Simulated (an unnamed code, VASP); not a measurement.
**CsCd in VASP and in the unnamed code**

```
Cs Cd
1.0
     4.14425    0.00000    0.00000
     0.00000    4.14425    0.00000
     0.00000    0.00000    4.14425
Cs Cd
1 1
Direct
  0.00000 0.00000 0.00000
  0.50000 0.50000 0.50000
```

Alike in both runs: task relaxation of cell and atoms; functional PBE; k mesh 4 × 4 × 4; occupations gaussian, width 0.1 eV; no spin polarisation.

|  | VASP | unnamed code |
| --- | --- | --- |
| version | VASP 6.6.1 | unnamed code |
| potentials or method | VASP PAW PBE potentials, release 64 (Cs_sv, Cd_sv_GW), cutoff 630 eV | scalar-relativistic, plane waves, PAW |
| valence electrons in the cell | 29 | 29 |

|  | VASP | unnamed code | unnamed code less VASP |
| --- | --- | --- | --- |
| gap on the k mesh at the Fermi level, each at its own relaxed structure (eV) | none | none | - |
| relaxed volume (Å³/atom) | 48.33 | 50.06 | +1.729 |
| relaxed length of the cell vector where the two differ most in proportion (Å) | 4.589 | 4.643 | +0.0541 |

A gap of «none» marks a metal or a gap that the smearing closes.

The k mesh is coarse, so the values compare programs but aren't converged. Spin-orbit coupling is off throughout. Noted on VASP's run: the volume moved by over 15 %.

Run times:

|  | VASP | unnamed code |
| --- | --- | --- |
| wall time | not given | 5.7 s |
| run on | 1 core | 1 thread |
| processor | Intel Xeon Platinum 8488C (Sapphire Rapids) | Arm Neoverse V1 |
| launch command | `mpirun -np 1 vasp_std > vasp.out` | `dft run input.yaml --threads 1 --pin off --max-ram 2560MiB --backend cpu --events-out ev --progress --plain --runs-dir out` |

Each run was timed once on a host shared with other jobs, which can slow it. The unnamed code's time covers its whole relaxation, of 5 steps. The unnamed code was a development build. These times show the scale of the cost.
